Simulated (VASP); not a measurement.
# CuSi16 (a cell with a defect) in VASP: single point with PBEsol

Aim: the single point of CuSi16 (a cell with a defect) with PBEsol.

Program: VASP 6.6.1. These are calculated values, not measurements. Logs are shortened: lines on timing, memory, paths and dates and some standing lists are left out, and cuts for length are marked.

## Step 1: The cell of the first run

The cell holds a defect, 17 atoms: a = 7.679 Å, b = 7.679 Å, c = 7.679 Å, α = 60.00°, β = 60.00°, γ = 60.00°.

## Step 2: Single point, PBEsol

INCAR

```
ALGO = Normal ; EDIFF = 1E-6
ENCUT = 520 ; GGA = PS
GGA_COMPAT = False ; ISIF = 2
ISMEAR = 0 ; LASPH = True
LCHARG = False ; LREAL = False
LWAVE = False ; NBANDS = 52
NELECT = 74.0 ; NELM = 120
PREC = Accurate ; SIGMA = 0.05
```

KPOINTS

```
k-points
0
Gamma
  2 2 2
```

POSCAR

```
CuSi16
1.0
    0.0000000000      5.4300000000      5.4300000000
    5.4300000000      0.0000000000      5.4300000000
    5.4300000000      5.4300000000      0.0000000000
Si Cu
16 1
Direct
    0.0010817680     -0.0055305709     -0.0055970534
    0.0981861878      0.1325213628      0.1324626151
   -0.0093874770     -0.0031559853      0.5108252302
    0.1292763352      0.1212238490      0.6204544199
   -0.0094056169      0.5108962247     -0.0032135359
    0.1292722836      0.6205155617      0.1211621547
    0.0079827808      0.4947282689      0.4946625230
    0.1233520258      0.6229625230      0.6229100368
    0.4687439227      0.0198448435      0.0197216390
    0.6275412523      0.1244631676      0.1244000000
    0.5021973297     -0.0053779926      0.5076895948
    0.6152587477      0.1190581952      0.6491255985
    0.5021927256      0.5077689687     -0.0054406077
    0.6152396869      0.6492400552      0.1189772560
    0.4954146409      0.5050713628      0.5049761510
    0.6365543278      0.6204449355      0.6203887661
    0.6968371087      0.2775330571      0.2774172192
```

Potentials or basis: VASP PAW PBE potentials, release 64 (Si, Cu).

Command:

```
> cat potpaw_PBE.64/Si/POTCAR potpaw_PBE.64/Cu/POTCAR > POTCAR
> mpirun -np 1 vasp_std > vasp.out
```

OUTCAR:

```text
EDIFF = 1E-6
   ENCUT = 520
   GGA = PS
   ISIF = 2
   ISMEAR = 0
   LASPH = True
   LREAL = False
   NELECT = 74.0
   NELM = 120
   PREC = Accurate

 ion  position               nearest neighbor table
   1  0.001  0.994  0.994-  10 2.34   4 2.34   6 2.35   2 2.35
   2  0.098  0.133  0.132-   9 2.33   1 2.35   3 2.38   5 2.38  17 2.52
   3  0.991  0.997  0.511-   4 2.34   8 2.35  12 2.36   2 2.38  17 2.87
   4  0.129  0.121  0.620-   3 2.34  11 2.34   7 2.34   1 2.34
   5  0.991  0.511  0.997-   6 2.34   8 2.35  14 2.36   2 2.38  17 2.87
   6  0.129  0.621  0.121-   5 2.34  13 2.34   7 2.34   1 2.35
   7  0.008  0.495  0.495-  16 2.33   8 2.33   6 2.34   4 2.34
   8  0.123  0.623  0.623-   7 2.33  15 2.33   5 2.35   3 2.35
   9  0.469  0.020  0.020-  10 2.32   2 2.33  12 2.33  14 2.33
  10  0.628  0.124  0.124-   9 2.32   1 2.34  17 2.38  11 2.40  13 2.40
  11  0.502  0.995  0.508-   4 2.34  16 2.35  12 2.38  10 2.40  17 2.62
  12  0.615  0.119  0.649-   9 2.33  17 2.35   3 2.36  11 2.38  15 2.42
  13  0.502  0.508  0.995-   6 2.34  16 2.35  14 2.38  10 2.40  17 2.62
  14  0.615  0.649  0.119-   9 2.33  17 2.35   5 2.36  13 2.38  15 2.42
  15  0.495  0.505  0.505-   8 2.33  16 2.33  14 2.42  12 2.42  17 2.48
  16  0.637  0.620  0.620-   7 2.33  15 2.33  13 2.35  11 2.35
  17  0.697  0.278  0.277-  14 2.35  12 2.35  10 2.38  15 2.48   2 2.52  13 2.62  11 2.62   5 2.87
                             3 2.87

  LATTYP: Found a face centered cubic cell.
 ALAT       =    10.8600000000

  Lattice vectors:

 A1 = (   0.0000000000,   5.4300000000,   5.4300000000)
 A2 = (   5.4300000000,   0.0000000000,   5.4300000000)
 A3 = (   5.4300000000,   5.4300000000,   0.0000000000)

Analysis of symmetry for initial positions (statically):
=====================================================================
 Subroutine PRICEL returns:
 Original cell was already a primitive cell.

 Routine SETGRP: Setting up the symmetry group for a
 face centered cubic supercell.

 Subroutine GETGRP returns: Found  1 space group operations
 (whereof  1 operations were pure point group operations)
 out of a pool of 48 trial point group operations.

The static configuration has the point symmetry C_1 .

Analysis of symmetry for dynamics (positions and initial velocities):
=====================================================================
 Subroutine PRICEL returns:
 Original cell was already a primitive cell.

 Routine SETGRP: Setting up the symmetry group for a
 face centered cubic supercell.
[... 123 lines left out ...]
   NFREE  =      0    steps in history (QN), initial steepest desc. (CG)
   ISIF   =      2    stress and relaxation
   ISYM   =      2    0-nonsym 1-usesym 2-fastsym
   POTIM  = 0.5000    time-step for ionic-motion
   TEBEG  =    0.0;   TEEND  =   0.0 temperature during run
   PSTRESS=    0.0 pullay stress
   NELECT =      74.0000    total number of electrons
   NUPDOWN=      -1.0000    fix difference up-down
   EMIN   =  10.00;   EMAX   =-10.00  energy-range for DOS
   EFERMI =   0.00;   METHOD = LEGACY
   ISMEAR =     0;   SIGMA  =   0.05  broadening in eV -4-tet -1-fermi 0-gaus
   EFERMI_NEDOS =   21; number of points for ismear=-14 and -15
   IALGO  =     38    algorithm
   IMIX   =      4    mixing-type and parameters
     AMIX     =   0.40;   BMIX     =  1.00
     AMIX_MAG =   1.60;   BMIX_MAG =  1.00
  volume/ion in A,a.u.               =      18.84       127.11
  Fermi-wavevector in a.u.,A,eV,Ry     =   1.004636  1.898488 13.732283  1.009294
  Thomas-Fermi vector in A             =   2.137265
   LORBIT       =      0    0 simple, 1 ext, 2 COOP (PROOUT), +10 PAW based schemes
   GGA     = PS    functional components
   LHFCALC =     F    Hartree Fock is set to
   AEXX    =    0.0000 exact exchange contribution
   IVDW    =     0    specifies the selected vdW correction
   LEPSILON=     F    determine dielectric tensor
   LRPA    =     F    only Hartree local field effects (RPA)
 non-spin polarized calculation
 Gauss-broadening in eV      SIGMA  =   0.05
  energy-cutoff  :      520.00
  volume of cell :      320.21
 maximum number of plane-waves:      8646
 NGX is ok and might be reduce to    60

 number of electron      73.9999998 magnetization

 Free energy of the ion-electron system (eV)
  ---------------------------------------------------
  ext. energy  EPLUGINS =         0.00000000
  ---------------------------------------------------
  free energy    TOTEN  =      -100.05961206 eV

  energy without entropy =     -100.05713437  energy(sigma->0) =     -100.05837322

 E-fermi :   6.3344     XC(G=0):  -9.7543

 val. band max:        6.2832391611   @ k =   0.0000   0.0000   0.0000
 cond. band min:       6.3855150748   @ k =   0.0000   0.0000   0.0000
 fundamental gap:      0.1022759137
 Fermi energy:         6.3343771195

 k-point     1 :       0.0000    0.0000    0.0000
  band No.  band energies     occupation
      1      -5.9739      2.00000
      2      -3.5792      2.00000
      3      -3.5788      2.00000
      4      -3.5571      2.00000
      5      -3.5234      2.00000
      6      -2.1095      2.00000
[... 405 lines left out ...]
     48      10.3663      0.00000
     49      10.3959      0.00000
 [bands above 49 left out]

------------------------ aborting loop because EDIFF is reached ----------------------------------------

  FORCE on cell =-STRESS in cart. coord.  units (eV):
  Direction    XX          YY          ZZ          XY          YZ          ZX
  --------------------------------------------------------------------------------------
  -------------------------------------------------------------------------------------
  Total       -4.9016333     -5.9087040     -5.9098890      0.2187379      0.1028890      0.2169813
  in kB      -24.5257286    -29.5646904    -29.5706194      1.0944734      0.5148135      1.0856837
  external PRESSURE =     -27.8870128 kB  Pullay stress =       0.0000000 kB

 VOLUME and BASIS-vectors are now :
 -----------------------------------------------------------------------------
  energy-cutoff  :      520.00
  volume of cell :      320.21
      direct lattice vectors                 reciprocal lattice vectors
     0.000000000  5.430000000  5.430000000    -0.092081031  0.092081031  0.092081031
     5.430000000  0.000000000  5.430000000     0.092081031 -0.092081031  0.092081031
     5.430000000  5.430000000  0.000000000     0.092081031  0.092081031 -0.092081031

 POSITION                                       TOTAL-FORCE (eV/Angst)
 -----------------------------------------------------------------------------------
     10.79958      5.40548      5.40584         0.002592     -0.006290     -0.006118
      1.43886      1.25242      1.25274         0.020764      0.005980      0.005634
      8.18664      8.15281     10.79189         0.000705      0.001995      0.004570
      4.02731      4.07104      1.36022         0.002625      0.007111      0.017855
      8.18672     10.79148      8.15309         0.000731      0.004376      0.002137
      4.02731      1.35986      4.07135         0.002581      0.018004      0.006955
[... 9 lines left out ...]
      6.73773      6.82520      6.82551        -0.010018      0.009200      0.008951
      3.01338      5.29020      5.29083        -0.001917     -0.042164     -0.041867
 -----------------------------------------------------------------------------------
    total drift:                               -0.000381     -0.000088     -0.000090

  FREE ENERGIE OF THE ION-ELECTRON SYSTEM (eV)
  ---------------------------------------------------
  free  energy   TOTEN  =      -100.0596120621 eV

  energy  without entropy=     -100.0571343696  energy(sigma->0) =     -100.05837322
```

stdout:

```text
POSCAR found type information on POSCAR SiCu
 POSCAR found :  2 types and      17 ions
 scaLAPACK will be used
 -----------------------------------------------------------------------------
|                                                                             |
|                                                                             |
|     You have a (more or less) 'large supercell' and for larger cells it     |
|     might be more efficient to use real-space projection operators.         |
|     Therefore, try LREAL= Auto in the INCAR file.                           |
|     Mind: For very accurate calculation, you might also keep the            |
|     reciprocal projection scheme (i.e. LREAL=.FALSE.).                      |
|                                                                             |
 -----------------------------------------------------------------------------

 -----------------------------------------------------------------------------
|                                                                             |
|                                                                             |
|     You enforced a specific xc type in the INCAR file but a different       |
|     I HOPE YOU KNOW WHAT YOU ARE DOING!                                     |
|                                                                             |
 -----------------------------------------------------------------------------

 LDA part: xc-table for (Slater+PW92), standard interpolation
 POSCAR, INCAR and KPOINTS ok, starting setup
 FFT: planning ... GRIDC
 FFT: planning ... GRID_SOFT
 FFT: planning ... GRID
 WAVECAR not read
 entering main loop
 the old and the new charge density differ
 old charge density:    75.00000 new   74.00000
    0.245E+01
```

It took 5.7 min on 1 thread of Intel Xeon 8481C, shared host; peak memory 0.5 GiB.

Results:

```yaml
Free_energy: -100.0596 eV
Largest_force: 0.059 eV/Å
```

Forces on the atoms (eV/Å):
```
Si   0.003 -0.006 -0.006
Si   0.021  0.006  0.006
Si   0.001  0.002  0.005
Si   0.003  0.007  0.018
Si   0.001  0.004  0.002
Si   0.003  0.018  0.007
Si   0.007  0.004  0.004
Si  -0.004  0.010  0.010
Si  -0.014 -0.013 -0.012
Si   0.000 -0.024 -0.024
Si  -0.018  0.003  0.001
Si   0.008  0.008 -0.002
Si  -0.018  0.000  0.003
Si   0.008 -0.001  0.007
Si   0.013  0.015  0.015
Si  -0.010  0.009  0.009
Cu  -0.002 -0.042 -0.042
```

Levels at points of the mesh, in eV from the Fermi level:
```
           k point  band 34  band 35  band 36  band 37  band 38  band 39  band 40  band 41
(0.00, 0.00, 0.00)    -0.89    -0.69    -0.20    -0.05     0.05     0.43     0.50     0.52
(0.50, 0.00, 0.00)    -0.88    -0.87    -0.70    -0.55     0.45     0.95     1.23     1.28
(0.00, 0.50, 0.00)    -0.92    -0.86    -0.79    -0.76     0.43     1.10     1.24     1.25
(0.00, 0.00, 0.50)    -0.92    -0.86    -0.79    -0.76     0.43     1.10     1.24     1.25
(0.50, 0.50, 0.50)    -0.88    -0.84    -0.83    -0.65     0.48     1.01     1.21     1.23
(0.50, 0.50, 0.00)    -1.50    -1.46    -1.41    -1.02     0.60     0.96     1.95     1.99
(0.00, 0.50, 0.50)    -1.53    -1.43    -1.41    -0.97     0.57     0.98     1.92     2.02
(0.50, 0.00, 0.50)    -1.50    -1.46    -1.41    -1.02     0.60     0.96     1.95     1.99
```

Caveat: the k points lie up to 0.50 Å⁻¹ apart; the cell carries a net charge on a neutralising background, which shifts energy and pressure; the cell is charged against a uniform background, so pressure and absolute levels hang on convention; the PAW data sets were made with another functional, which shifts forces and pressure a little.
